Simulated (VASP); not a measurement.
# Ag (Fm-3m) in VASP: single point with LDA

Aim: the single point of Ag with LDA.

Program: VASP 6.6.1. These are calculated values, not measurements. Logs are shortened: lines on timing, memory, paths and dates and some standing lists are left out, and cuts for length are marked.

## Step 1: The cell of the first run

The structure is cubic, space group Fm-3m (No. 225). The conventional cell has a = 4.002 Å, b = 4.002 Å, c = 4.002 Å, α = 90.00°, β = 90.00°, γ = 90.00°. Ag (site symmetry m-3m) has 12 Ag at 2.83 Å within 3.7 Å.

## Step 2: Single point, LDA

INCAR

```
PREC = Accurate
ENCUT = 520
EDIFF = 1E-6
ISMEAR = -1
SIGMA = 0.05
LREAL = False
LASPH = True
NELM = 80
ALGO = Normal
ISIF = 2
LWAVE = False
LCHARG = False
GGA = CA
NBANDS = 18
```

KPOINTS

```
Automatic mesh
0
Gamma
  13 9 13
```

POSCAR

```
Ag
1.0
   -2.0010043344      2.0010043344      0.0000000000
    0.0000000000      0.0000000000      4.0020086688
    2.0010043344      2.0010043344      0.0000000000
Ag
2
Direct
    0.0000000000      0.0000000000      0.0000000000
    0.5000000000      0.5000000000      0.5000000000
```

Potentials or basis: VASP PAW LDA potentials, release 64 (Ag).

On the command line:

```console
> cat potpaw_LDA.64/Ag/POTCAR > POTCAR
> mpirun -np 1 vasp_std > vasp.out
```

OUTCAR:

```text
PREC = Accurate
   ENCUT = 520
   EDIFF = 1E-6
   ISMEAR = -1
   LREAL = False
   LASPH = True
   NELM = 80
   ISIF = 2
   GGA = CA

 ion  position               nearest neighbor table
   1  0.000  0.000  0.000-   2 2.83   2 2.83   2 2.83   2 2.83   2 2.83   2 2.83   2 2.83   2 2.83

   2  0.500  0.500  0.500-   1 2.83   1 2.83   1 2.83   1 2.83   1 2.83   1 2.83   1 2.83   1 2.83

  LATTYP: Found a simple tetragonal cell.
 ALAT       =     2.8298474681
 C/A-ratio  =     1.4142135624

  Lattice vectors:

 A1 = (   2.0010043344,  -2.0010043344,   0.0000000000)
 A2 = (   2.0010043344,   2.0010043344,   0.0000000000)
 A3 = (   0.0000000000,   0.0000000000,   4.0020086688)

Analysis of symmetry for initial positions (statically):
=====================================================================
 Subroutine PRICEL returns following result:

  LATTYP: Found a face centered cubic cell.
 ALAT       =     4.0020086688

  Lattice vectors:

 A1 = (   2.0010043344,   0.0000000000,   2.0010043344)
 A2 = (   2.0010043344,   2.0010043344,   0.0000000000)
 A3 = (   0.0000000000,   2.0010043344,   2.0010043344)

   2 primitive cells build up your supercell.

 Routine SETGRP: Setting up the symmetry group for a
 simple tetragonal supercell.

 Subroutine GETGRP returns: Found 16 space group operations
 (whereof 16 operations were pure point group operations)
 out of a pool of 16 trial point group operations.

The static configuration has the point symmetry D_4h.

Analysis of symmetry for dynamics (positions and initial velocities):
=====================================================================
 Subroutine PRICEL returns following result:

  LATTYP: Found a face centered cubic cell.
 ALAT       =     4.0020086688

  Lattice vectors:

 A1 = (   2.0010043344,   0.0000000000,   2.0010043344)
 A2 = (   2.0010043344,   2.0010043344,   0.0000000000)
 A3 = (   0.0000000000,   2.0010043344,   2.0010043344)

   2 primitive cells build up your supercell.

 Routine SETGRP: Setting up the symmetry group for a
 simple tetragonal supercell.

 Subroutine GETGRP returns: Found 16 space group operations
 (whereof 16 operations were pure point group operations)
 out of a pool of 16 trial point group operations.

The dynamic configuration has the point symmetry D_4h.
[... 89 lines left out ...]
   ISTART =      0    job   : 0-new  1-cont  2-samecut
   ICHARG =      2    charge: 1-file 2-atom 10-const
   ISPIN  =      1    spin polarized calculation?
   LNONCOLLINEAR =      F non collinear calculations
   LSORBIT =      F    spin-orbit coupling
   LASPH  =      T    aspherical Exc in radial PAW
   ENCUT  =  520.0 eV  38.22 Ry    6.18 a.u.   5.26  7.44  5.26*2*pi/ulx,y,z
   NELM   =     80;   NELMIN=  2; NELMDL= -5     # of ELM steps
   EDIFF  = 0.1E-05   stopping-criterion for ELM
   LREAL  =      F    real-space projection
   EDIFFG = 0.1E-04   stopping-criterion for IOM
   NSW    =      0    number of steps for IOM
   IBRION =     -1    ionic relax: 0-MD 1-quasi-New 2-CG
   NFREE  =      0    steps in history (QN), initial steepest desc. (CG)
   ISIF   =      2    stress and relaxation
   ISYM   =      2    0-nonsym 1-usesym 2-fastsym
   POTIM  = 0.5000    time-step for ionic-motion
   TEBEG  =    0.0;   TEEND  =   0.0 temperature during run
   PSTRESS=    0.0 pullay stress
   NELECT =      22.0000    total number of electrons
   NUPDOWN=      -1.0000    fix difference up-down
   EMIN   =  10.00;   EMAX   =-10.00  energy-range for DOS
   EFERMI =   0.00;   METHOD = LEGACY
   ISMEAR =    -1;   SIGMA  =   0.05  broadening in eV -4-tet -1-fermi 0-gaus
   EFERMI_NEDOS =   21; number of points for ismear=-14 and -15
   IALGO  =     38    algorithm
   IMIX   =      4    mixing-type and parameters
     AMIX     =   0.40;   BMIX     =  1.00
     AMIX_MAG =   1.60;   BMIX_MAG =  1.00
  volume/ion in A,a.u.               =      16.02       108.14
  Fermi-wavevector in a.u.,A,eV,Ry     =   1.444157  2.729061 28.376161  2.085589
  Thomas-Fermi vector in A             =   2.562483
   LORBIT       =      0    0 simple, 1 ext, 2 COOP (PROOUT), +10 PAW based schemes
   GGA     = CA    functional components
   LHFCALC =     F    Hartree Fock is set to
   AEXX    =    0.0000 exact exchange contribution
   IVDW    =     0    specifies the selected vdW correction
   LEPSILON=     F    determine dielectric tensor
   LRPA    =     F    only Hartree local field effects (RPA)
 non-spin polarized calculation
  energy-cutoff  :      520.00
  volume of cell :       32.05
 maximum number of plane-waves:       888
 NGX is ok and might be reduce to    24

 number of electron      21.9999998 magnetization

 Free energy of the ion-electron system (eV)
  ---------------------------------------------------
  ext. energy  EPLUGINS =         0.00000000
  ---------------------------------------------------
  free energy    TOTEN  =        -7.57132020 eV

  energy without entropy =       -7.56880095  energy(sigma->0) =       -7.57006058

 E-fermi :   9.1785     XC(G=0): -12.9530

 val. band max:        9.0734628150   @ k =   0.4615   0.4444   0.0769
 cond. band min:       9.1813245100   @ k =   0.4615   0.3333   0.0000
 fundamental gap:      0.1078616950
 Fermi energy:         9.1784914858

 k-point     1 :       0.0000    0.0000    0.0000
  band No.  band energies     occupation
      1       0.7545      2.00000
      2       2.1977      2.00000
      3       2.3565      2.00000
      4       4.0354      2.00000
      5       4.0375      2.00000
      6       4.0375      2.00000
[... 481 lines left out ...]
      5       4.3319      2.00000
      6       4.4001      2.00000
[... 10 lines left out ...]
     17      25.9646      0.00000
     18      26.5864      0.00000

 [... further k-points ...]

------------------------ aborting loop because EDIFF is reached ----------------------------------------

  FORCE on cell =-STRESS in cart. coord.  units (eV):
  Direction    XX          YY          ZZ          XY          YZ          ZX
  --------------------------------------------------------------------------------------
  -------------------------------------------------------------------------------------
  Total       -0.0697231     -0.0697231      0.0388550      0.0000000     -0.0000000      0.0000000
  in kB       -3.4856469     -3.4856469      1.9424652      0.0000000     -0.0000000      0.0000000
  external PRESSURE =      -1.6762762 kB  Pullay stress =       0.0000000 kB

 VOLUME and BASIS-vectors are now :
 -----------------------------------------------------------------------------
  energy-cutoff  :      520.00
  volume of cell :       32.05
      direct lattice vectors                 reciprocal lattice vectors
    -2.001004334  2.001004334  0.000000000    -0.249874521  0.249874521  0.000000000
     0.000000000  0.000000000  4.002008669     0.000000000  0.000000000  0.249874521
     2.001004334  2.001004334  0.000000000     0.249874521  0.249874521  0.000000000

 POSITION                                       TOTAL-FORCE (eV/Angst)
 -----------------------------------------------------------------------------------
      0.00000      0.00000      0.00000        -0.000000     -0.000000      0.000000
      0.00000      2.00100      2.00100         0.000000      0.000000      0.000000
 -----------------------------------------------------------------------------------
    total drift:                               -0.000000     -0.000000      0.000000

  FREE ENERGIE OF THE ION-ELECTRON SYSTEM (eV)
  ---------------------------------------------------
  free  energy   TOTEN  =        -7.5713202042 eV

  energy  without entropy=       -7.5688009550  energy(sigma->0) =       -7.57006058
```

stdout:

```text
POSCAR found type information on POSCAR Ag
 POSCAR found :  1 types and       2 ions
 scaLAPACK will be used
 LDA part: xc-table for (Slater(with rela. corr.)+CA(PZ))
 , standard interpolation
 POSCAR, INCAR and KPOINTS ok, starting setup
 FFT: planning ... GRIDC
 FFT: planning ... GRID_SOFT
 FFT: planning ... GRID
 WAVECAR not read
 entering main loop
```

Run time: 44 s. Hardware: 1 thread of AMD EPYC 7R13 (Zen 3), shared host; peak memory 0.15 GiB.

Results:

```yaml
Free_energy: -7.5713 eV
Pressure: -0.2 GPa
Band_gap_on_the_k_mesh: zero (bands 11 and 12 overlap by 8.07 eV)
```

Levels at points of the mesh, in eV from the Fermi level:
| k point | band 8 | band 9 | band 10 | band 11 | band 12 | band 13 | band 14 | band 15 |
| --- | --- | --- | --- | --- | --- | --- | --- | --- |
| (0.00, 0.00, 0.00) | -3.97 | -3.10 | -2.84 | -2.84 | 1.36 | 7.09 | 10.75 | 10.75 |

The gap in the log of VASP goes by the Fermi energy; the results here count the filled bands.